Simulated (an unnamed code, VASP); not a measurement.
**Sn in VASP and in the unnamed code**

```
CELL_PARAMETERS angstrom
0.00000 3.23967 3.23967
3.23967 0.00000 3.23967
3.23967 3.23967 0.00000
ATOMIC_POSITIONS crystal
Sn 0.50000 0.50000 0.50000
Sn 0.75000 0.75000 0.75000
```

Alike in both runs: task single point; functional r2SCAN; k mesh 14 × 14 × 14; occupations fermi-dirac, width 0.1 eV; no spin polarisation.

|  | VASP | unnamed code |
| --- | --- | --- |
| version | VASP 6.6.1 | unnamed code |
| potentials or method | VASP PAW PBE potentials, release 64 (Sn_d) | plane waves (500 eV) with PAW, scalar-relativistic |
| plane-wave cutoff (eV) | 520 | 500 |
| valence electrons in the cell | 28 | 28 |

|  | VASP | unnamed code | unnamed code less VASP |
| --- | --- | --- | --- |
| pressure (GPa) | 1.9 | 1.9 | +0.03 |

VASP's potentials were made for PBE, not for r2SCAN. The functional is the same, so the differences come from potentials, cutoffs and numerics.
